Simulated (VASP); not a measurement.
# P (Im-3m) in VASP: further runs, part 2 of 2

VASP 6.6.1. The steps go on from the part before.

## Step 4: Single point, r2SCAN+rVV10

This run uses another cell than the first one, of 16.75 Å³/atom.

The input, POSCAR:

```
P
1.0
   -1.6117973500      1.6117973500      1.6117973500
    1.6117973500     -1.6117973500      1.6117973500
    1.6117973500      1.6117973500     -1.6117973500
P
1
Direct
    0.0000000000      0.0000000000      0.0000000000
```

The input, INCAR.step1:

```
PREC = Accurate
ENCUT = 550
ISMEAR = 0
SIGMA = 0.1
LREAL = False
LASPH = True
NELM = 120
NBANDS = 8
GGA = PE
ALGO = Normal
EDIFF = 1E-5
LWAVE = True
LCHARG = False
GGA_COMPAT = False
```

The input, INCAR.step2:

```
PREC = Accurate
ENCUT = 550
EDIFF = 1E-6
ISMEAR = 0
SIGMA = 0.1
LREAL = False
LASPH = True
NELM = 120
ALGO = Normal
ISIF = 2
LWAVE = False
LCHARG = False
METAGGA = R2SCAN
LMIXTAU = True
LUSE_VDW = True
IVDW_NL = 2
BPARAM = 11.95
CPARAM = 0.0093
NBANDS = 8
ISTART = 1
GGA_COMPAT = False
```

The input, KPOINTS:

```
Automatic mesh
0
Gamma
  8 8 8
```

Potentials or basis: VASP PAW PBE potentials, release 64 (P).

Started as:

```console
$ cat potpaw_PBE.64/P/POTCAR > POTCAR
$ cp INCAR.step1 INCAR
$ mpirun -np 1 vasp_std > vasp.out
$ cp INCAR.step2 INCAR
$ mpirun -np 1 vasp_std > vasp.out
```

OUTCAR:

```text
PREC = Accurate
   ENCUT = 550
   EDIFF = 1E-6
   ISMEAR = 0
   LREAL = False
   LASPH = True
   NELM = 120
   ISIF = 2
   METAGGA = R2SCAN
   IVDW_NL = 2
   BPARAM = 11.95
   ISTART = 1

 ion  position               nearest neighbor table
   1  0.000  0.000  0.000-

  LATTYP: Found a body centered cubic cell.
 ALAT       =     3.2235947000

  Lattice vectors:

 A1 = (  -1.6117973500,   1.6117973500,   1.6117973500)
 A2 = (   1.6117973500,  -1.6117973500,   1.6117973500)
 A3 = (   1.6117973500,   1.6117973500,  -1.6117973500)

Analysis of symmetry for initial positions (statically):
=====================================================================
 Subroutine PRICEL returns:
 Original cell was already a primitive cell.

 Routine SETGRP: Setting up the symmetry group for a
 body centered cubic supercell.

 Subroutine GETGRP returns: Found 48 space group operations
 (whereof 48 operations were pure point group operations)
 out of a pool of 48 trial point group operations.

The static configuration has the point symmetry O_h .

Analysis of symmetry for dynamics (positions and initial velocities):
=====================================================================
 Subroutine PRICEL returns:
 Original cell was already a primitive cell.

 Routine SETGRP: Setting up the symmetry group for a
 body centered cubic supercell.

 Subroutine GETGRP returns: Found 48 space group operations
 (whereof 48 operations were pure point group operations)
 out of a pool of 48 trial point group operations.

The dynamic configuration has the point symmetry O_h .

 Subroutine INISYM returns: Found 48 space group operations
 (whereof 48 operations are pure point group operations),
 and found     1 'primitive' translations

----------------------------------------------------------------------------------------
[... 113 lines left out ...]
  Fermi-wavevector in a.u.,A,eV,Ry     =   1.094127  2.067600 16.287723  1.197114
  Thomas-Fermi vector in A             =   2.230426
   LORBIT       =      0    0 simple, 1 ext, 2 COOP (PROOUT), +10 PAW based schemes
   METAGGA = R2SCAN    functional components
   LHFCALC =     F    Hartree Fock is set to
   AEXX    =    0.0000 exact exchange contribution
   IVDW_NL    =     2    kernel type
   BPARAM     =11.9500
   IVDW    =     0    specifies the selected vdW correction
   LEPSILON=     F    determine dielectric tensor
   LRPA    =     F    only Hartree local field effects (RPA)
 non-spin polarized calculation
 Gauss-broadening in eV      SIGMA  =   0.10
  energy-cutoff  :      550.00
  volume of cell :       16.75
 maximum number of plane-waves:       496
 NGX is ok and might be reduce to    24

 number of electron       4.9999999 magnetization

 Free energy of the ion-electron system (eV)
  ---------------------------------------------------
  ext. energy  EPLUGINS =         0.00000000
  ---------------------------------------------------
  free energy    TOTEN  =        -7.90884271 eV

  energy without entropy =       -7.90632853  energy(sigma->0) =       -7.90758562

 E-fermi :   7.7167     XC(G=0): -11.4586

 val. band max:        7.6941441796   @ k =  -0.2500   0.2500   0.1250
 cond. band min:       8.0584964190   @ k =   0.3750   0.1250   0.0000
 fundamental gap:      0.3643522395
 Fermi energy:         7.7166779791

 k-point     1 :       0.0000    0.0000    0.0000
  band No.  band energies     occupation
      1      -7.8955      2.00000
      2      13.8218      0.00000
      3      13.8218      0.00000
      4      13.8218      0.00000
      5      19.9128      0.00000
      6      19.9128      0.00000
      7      19.9128      0.00000
      8      23.9203      0.00000
[... 243 lines left out ...]
 k-point    24 :      -0.3750    0.3750    0.2500
  band No.  band energies     occupation
      1      -2.4914      2.00000
      2       4.6932      2.00000
      3       7.2290      2.00000
      4       8.6902      0.00000
      5      14.4511      0.00000
      6      19.7329      0.00000
      7      22.2648      0.00000
      8      24.3194      0.00000

 [... further k-points ...]

------------------------ aborting loop because EDIFF is reached ----------------------------------------

  FORCE on cell =-STRESS in cart. coord.  units (eV):
  Direction    XX          YY          ZZ          XY          YZ          ZX
  --------------------------------------------------------------------------------------
  -------------------------------------------------------------------------------------
  Total       -1.2817839     -1.2817839     -1.2817839      0.0000000      0.0000000     -0.0000000
  in kB     -122.6123182   -122.6123182   -122.6123182      0.0000000      0.0000000     -0.0000000
  external PRESSURE =    -122.6123182 kB  Pullay stress =       0.0000000 kB

 VOLUME and BASIS-vectors are now :
 -----------------------------------------------------------------------------
  energy-cutoff  :      550.00
  volume of cell :       16.75
      direct lattice vectors                 reciprocal lattice vectors
    -1.611797350  1.611797350  1.611797350     0.000000000  0.310212695  0.310212695
     1.611797350 -1.611797350  1.611797350     0.310212695  0.000000000  0.310212695
     1.611797350  1.611797350 -1.611797350     0.310212695  0.310212695  0.000000000

 POSITION                                       TOTAL-FORCE (eV/Angst)
 -----------------------------------------------------------------------------------
      0.00000      0.00000      0.00000         0.000000      0.000000     -0.000000
 -----------------------------------------------------------------------------------
    total drift:                                0.000000     -0.000000     -0.000000

  FREE ENERGIE OF THE ION-ELECTRON SYSTEM (eV)
  ---------------------------------------------------
  free  energy   TOTEN  =        -7.9088427070 eV

  energy  without entropy=       -7.9063285307  energy(sigma->0) =       -7.90758562
```

OSZICAR.step1:

```text
N       E                     dE             d eps       ncg     rms          rms(c)
DAV:   1     0.209933199845E+01    0.20993E+01   -0.21070E+03   464   0.472E+02
DAV:   2    -0.449768191692E+01   -0.65970E+01   -0.62952E+01   704   0.497E+01
DAV:   3    -0.457014081482E+01   -0.72459E-01   -0.72459E-01   576   0.581E+00
DAV:   4    -0.457027139651E+01   -0.13058E-03   -0.13058E-03   728   0.269E-01
DAV:   5    -0.457027141573E+01   -0.19224E-07   -0.20067E-07   544   0.279E-03    0.292E+00
DAV:   6    -0.456491825983E+01    0.53532E-02   -0.57028E-03   528   0.390E-01    0.165E+00
DAV:   7    -0.456322670465E+01    0.16916E-02   -0.91184E-03   512   0.500E-01    0.101E-01
DAV:   8    -0.456327580472E+01   -0.49100E-04   -0.11981E-04   688   0.785E-02    0.172E-02
DAV:   9    -0.456327587821E+01   -0.73489E-07   -0.64568E-07   384   0.667E-03
   1 F= -.45632759E+01 E0= -.45620185E+01  d E =-.251478E-02
```

It took 28 s on 1 thread of Intel Xeon 8481C, shared host; peak memory 0.2 GiB.

What came out:

| Item | Value |
| --- | --- |
| Free energy | -7.9088 eV |
| Pressure | -12.3 GPa |
| Band gap on the k mesh | zero (an odd number of electrons rules out a gap without spin polarisation) |

Levels at points of the mesh, in eV from the Fermi level:
```tsv
k point	band 1	band 2	band 3	band 4	band 5	band 6	band 7
(0.00, 0.00, 0.00)	-15.61	6.11	6.11	6.11	12.20	12.20	12.20
(0.50, 0.00, 0.00)	-10.03	-6.96	2.01	4.75	7.97	8.37	18.94
(0.50, 0.50, 0.50)	-5.37	-2.42	-2.42	-2.42	3.62	3.62	23.01
```

Caveat: the cell stands under tension; the PAW data sets were made with another functional, which shifts forces and pressure a little; an odd number of electrons without spin polarisation forces a metal; a magnetic or distorted state may lie lower.

## Step 5: Single point, r2SCAN+rVV10

The input, POSCAR:

```
P
1.0
   -1.1652091274      1.1652091274      1.1652091274
    1.1652091274     -1.1652091274      1.1652091274
    1.1652091274      1.1652091274     -1.1652091274
P
1
Direct
    0.0000000000      0.0000000000      0.0000000000
```

The input, INCAR.step1:

```
PREC = Accurate ; ENCUT = 550
ISMEAR = 0 ; SIGMA = 0.1
LREAL = False ; LASPH = True
NELM = 120 ; NBANDS = 8
GGA = PE ; ALGO = Normal
EDIFF = 1E-5 ; LWAVE = True
LCHARG = False ; GGA_COMPAT = False
```

The input, INCAR.step2:

```
PREC = Accurate ; ENCUT = 550
EDIFF = 1E-6 ; ISMEAR = 0
SIGMA = 0.1 ; LREAL = False
LASPH = True ; NELM = 120
ALGO = Normal ; ISIF = 2
LWAVE = False ; LCHARG = True
METAGGA = R2SCAN ; LMIXTAU = True
LUSE_VDW = True ; IVDW_NL = 2
BPARAM = 11.95 ; CPARAM = 0.0093
LELF = True ; LVHAR = True
NBANDS = 8 ; ISTART = 1
GGA_COMPAT = False
```

The input, KPOINTS:

```
regular mesh
0
Gamma
  24 24 24
```

Started as:

```console
$ cat potpaw_PBE.64/P/POTCAR > POTCAR
$ cp INCAR.step1 INCAR
$ mpirun -np 1 vasp_std > vasp.out
$ cp INCAR.step2 INCAR
$ mpirun -np 1 vasp_std > vasp.out
```

Wall time 40 s (1 thread of Intel Xeon 8481C, shared host); peak memory 0.16 GiB.

The run converged. Its results:

```
Free energy            : -3.3211 eV
Pressure               : 392.2 GPa
Band gap on the k mesh : zero (an odd number of electrons rules out a gap without spin polarisation)
```

Levels at points of the mesh, in eV from the Fermi level:
```tsv
k point	band 1	band 2	band 3	band 4	band 5	band 6	band 7	band 8
(0.00, 0.00, 0.00)	-29.32	15.59	15.59	15.59	21.50	21.50	21.50	22.51
(0.50, 0.00, 0.00)	-17.09	-14.83	6.10	7.93	11.41	14.85	30.71	34.56
(0.50, 0.50, 0.50)	-4.77	-4.77	-4.77	-3.76	-3.76	7.45	39.69	39.69
```

Caveat: the cell stands under pressure; the PAW data sets were made with another functional, which shifts forces and pressure a little; an odd number of electrons without spin polarisation forces a metal; a magnetic or distorted state may lie lower.

## Step 6: Single point, r2SCAN+rVV10

This run uses another cell than the first one, of 10.61 Å³/atom.

The input, POSCAR:

```
P
1.0
   -1.3843199157      1.3843199157      1.3843199157
    1.3843199157     -1.3843199157      1.3843199157
    1.3843199157      1.3843199157     -1.3843199157
P
1
Direct
    0.0000000000      0.0000000000      0.0000000000
```

The input, INCAR.step1:

```
SYSTEM = P
ALGO = Normal
EDIFF = 1E-5
ENCUT = 550
GGA = PE
GGA_COMPAT = .FALSE.
ISMEAR = 0
LASPH = .TRUE.
LCHARG = .FALSE.
LREAL = .FALSE.
LWAVE = .TRUE.
NBANDS = 8
NELM = 120
PREC = Accurate
SIGMA = 0.1
```

The input, INCAR.step2:

```
SYSTEM = P
ALGO = Normal
BPARAM = 11.95
CPARAM = 0.0093
EDIFF = 1E-6
ENCUT = 550
GGA_COMPAT = .FALSE.
ISIF = 2
ISMEAR = 0
ISTART = 1
IVDW_NL = 2
LASPH = .TRUE.
LCHARG = .TRUE.
LELF = .TRUE.
LMIXTAU = .TRUE.
LREAL = .FALSE.
LUSE_VDW = .TRUE.
LVHAR = .TRUE.
LWAVE = .FALSE.
METAGGA = R2SCAN
NBANDS = 8
NELM = 120
PREC = Accurate
SIGMA = 0.1
```

The input, KPOINTS:

```
k-points
0
G
  24 24 24
  0 0 0
```

Potentials or basis: VASP PAW PBE potentials, release 64 (P).

Started as:

```console
$ cat potpaw_PBE.64/P/POTCAR > POTCAR
$ cp INCAR.step1 INCAR
$ mpirun -np 1 vasp_std > vasp.out
$ cp INCAR.step2 INCAR
$ mpirun -np 1 vasp_std > vasp.out
```

OUTCAR:

```text
SYSTEM = P
   BPARAM = 11.95
   EDIFF = 1E-6
   ENCUT = 550
   ISIF = 2
   ISMEAR = 0
   ISTART = 1
   IVDW_NL = 2
   LASPH = .TRUE.
   LREAL = .FALSE.
   METAGGA = R2SCAN
   NELM = 120
   PREC = Accurate

 ion  position               nearest neighbor table
   1  0.000  0.000  0.000-

  LATTYP: Found a body centered cubic cell.
 ALAT       =     2.7686398314

  Lattice vectors:

 A1 = (  -1.3843199157,   1.3843199157,   1.3843199157)
 A2 = (   1.3843199157,  -1.3843199157,   1.3843199157)
 A3 = (   1.3843199157,   1.3843199157,  -1.3843199157)

Analysis of symmetry for initial positions (statically):
=====================================================================
 Subroutine PRICEL returns:
 Original cell was already a primitive cell.

 Routine SETGRP: Setting up the symmetry group for a
 body centered cubic supercell.

 Subroutine GETGRP returns: Found 48 space group operations
[... 161 lines left out ...]
  free energy    TOTEN  =        -7.60331863 eV

  energy without entropy =       -7.60174585  energy(sigma->0) =       -7.60253224

 E-fermi :  14.9353     XC(G=0): -13.8205

 val. band max:       14.9265253637   @ k =  -0.2500   0.2500   0.0417
 cond. band min:      14.9530620950   @ k =   0.2917   0.2917   0.0833
 fundamental gap:      0.0265367314
 Fermi energy:        14.9353014599

 k-point     1 :       0.0000    0.0000    0.0000
  band No.  band energies     occupation
      1      -6.2545      2.00000
      2      26.0339      0.00000
      3      26.0339      0.00000
      4      26.0339      0.00000
      5      28.2654      0.00000
      6      28.2654      0.00000
      7      28.2654      0.00000
      8      33.5769      0.00000
[... 243 lines left out ...]
 k-point    24 :       0.4583    0.0417   -0.0000
  band No.  band energies     occupation
      1       2.6552      2.00000
      2       4.3218      2.00000
      3      18.2033      0.00000
      4      20.9137      0.00000
      5      23.6086      0.00000
      6      25.6559      0.00000
      7      37.8193      0.00000
      8      38.7624      0.00000

 [... further k-points ...]

------------------------ aborting loop because EDIFF is reached ----------------------------------------

  FORCE on cell =-STRESS in cart. coord.  units (eV):
  Direction    XX          YY          ZZ          XY          YZ          ZX
  --------------------------------------------------------------------------------------
  -------------------------------------------------------------------------------------
  Total        3.1308391      3.1308391      3.1308391     -0.0000000     -0.0000000      0.0000000
  in kB      472.7177797    472.7177797    472.7177797     -0.0000000     -0.0000000      0.0000000
  external PRESSURE =     472.7177797 kB  Pullay stress =       0.0000000 kB

 VOLUME and BASIS-vectors are now :
 -----------------------------------------------------------------------------
  energy-cutoff  :      550.00
  volume of cell :       10.61
      direct lattice vectors                 reciprocal lattice vectors
    -1.384319916  1.384319916  1.384319916     0.000000000  0.361188187  0.361188187
     1.384319916 -1.384319916  1.384319916     0.361188187  0.000000000  0.361188187
     1.384319916  1.384319916 -1.384319916     0.361188187  0.361188187  0.000000000

 POSITION                                       TOTAL-FORCE (eV/Angst)
 -----------------------------------------------------------------------------------
      0.00000      0.00000      0.00000         0.000000     -0.000000      0.000000
 -----------------------------------------------------------------------------------
    total drift:                                0.000000     -0.000000     -0.000000

  FREE ENERGIE OF THE ION-ELECTRON SYSTEM (eV)
  ---------------------------------------------------
  free  energy   TOTEN  =        -7.6033186346 eV

  energy  without entropy=       -7.6017458502  energy(sigma->0) =       -7.60253224
```

OSZICAR.step1:

```text
N       E                     dE             d eps       ncg     rms          rms(c)
DAV:   1     0.858514325523E+00    0.85851E+00   -0.23917E+03  7104   0.489E+02
DAV:   2    -0.422307247517E+01   -0.50816E+01   -0.48277E+01  9920   0.495E+01
DAV:   3    -0.425294731959E+01   -0.29875E-01   -0.29864E-01  7208   0.427E+00
DAV:   4    -0.425296920279E+01   -0.21883E-04   -0.21884E-04 10784   0.121E-01
DAV:   5    -0.425296920892E+01   -0.61266E-08   -0.39016E-08  7288   0.901E-04    0.701E+00
DAV:   6    -0.424780098679E+01    0.51682E-02   -0.24040E-03  7248   0.276E-01    0.409E+00
DAV:   7    -0.424520711085E+01    0.25939E-02   -0.47549E-03  7400   0.391E-01    0.799E-02
DAV:   8    -0.424520937305E+01   -0.22622E-05   -0.28091E-05  8744   0.415E-02
   1 F= -.42452094E+01 E0= -.42442520E+01  d E =-.191478E-02
```

Wall time 1.8 min (1 thread of Intel Xeon 8481C, shared host); peak memory 0.18 GiB.

Results:

```
Free energy            : -7.6033 eV
Pressure               : 47.3 GPa
Band gap on the k mesh : zero (an odd number of electrons rules out a gap without spin polarisation)
```

Caveat: the cell stands under pressure; the PAW data sets were made with another functional, which shifts forces and pressure a little; an odd number of electrons without spin polarisation forces a metal; a magnetic or distorted state may lie lower.

## Step 7: The runs side by side

| cell | k mesh | gap on the mesh (eV) | pressure (GPa) |
| --- | --- | --- | --- |
| a = 2.018 Å, angles 109.5°, 1 atom | 24 × 24 × 24 | none | 392.2 |
| a = 2.643 Å, angles 109.5°, 1 atom | 24 × 24 × 24 | none | 0.0 |
| a = 2.792 Å, angles 109.5°, 1 atom | 8 × 8 × 8 | none | -12.3 |
| a = 2.398 Å, angles 109.5°, 1 atom | 24 × 24 × 24 | none | 47.3 |

Alike in all rows: task single point; level r2SCAN+rVV10; potentials or basis VASP PAW PBE potentials, release 64 (P); no spin polarisation; cutoff (eV) 550; smearing gaussian 0.1 eV.

Caveats: the PAW data sets were made with another functional, which shifts forces and pressure a little; an odd number of electrons without spin polarisation forces a metal; a magnetic or distorted state may lie lower; the cell stands under pressure (at least some runs); the cell stands under tension (at least some runs).

Absolute energies hang on the potentials; compare differences alone.

The gap in the log of VASP goes by the Fermi energy; the results here count the filled bands.